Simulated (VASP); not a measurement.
ZnSe (ZnSe (110), 4 layers): single point with PBE

Slab: ZnSe (ZnSe (110), 4 layers), a slab with vacuum.

```
Zn Se
1.0
     4.05363    0.00000    0.00000
     0.00000    5.73270    0.00000
     0.00000    0.00000   22.08040
Zn Se
4 4
Direct
  0.00000 0.82577 0.38539
  0.50000 0.39821 0.44744
  0.00000 0.89821 0.55256
  0.50000 0.32577 0.61461
  0.50000 0.63001 0.35418
  0.00000 0.14600 0.45699
  0.50000 0.64600 0.54301
  0.00000 0.13001 0.64582
```

* Program: VASP 6.6.1
* Task: single point
* Functional: PBE
* Potentials or basis: VASP PAW PBE potentials, release 64 (Zn, Se)
* Cutoff: 520 eV
* k mesh: 6 × 5 × 1
* Occupations: fermi-dirac, width 0.02 eV
* Spin: no spin polarisation
* Dipole correction: yes
* Further INCAR settings: ALGO = Normal; EDIFF = 1e-06; NBANDS = 46

- Largest force: 0.032 eV/Å
- Band gap on the k mesh: 1.85 eV, direct

Forces on the atoms (eV/Å):
```
Zn   0.000  0.003 -0.002
Zn   0.000 -0.001  0.003
Zn   0.000 -0.001 -0.003
Zn   0.000  0.003  0.002
Se   0.000 -0.009 -0.031
Se   0.000  0.007  0.003
Se   0.000  0.007 -0.003
Se   0.000 -0.009  0.031
```

Levels at points of the mesh, in eV from the valence-band top:
```csv
k point,band 32,band 33,band 34,band 35,band 36,band 37,band 38,band 39,band 40,band 41
"(0.00, 0.00, 0.00)",-1.15,-0.51,-0.40,-0.34,0.00,1.85,2.90,3.21,3.64,4.14
"(0.50, 0.00, 0.00)",-1.73,-1.40,-1.40,-0.90,-0.90,2.90,2.90,3.74,3.74,4.28
```

Wall time 4.6 min on 1 thread of Intel(R) Xeon(R) 6975P-C (Granite Rapids) (shared host), peak memory 0.64 GiB.
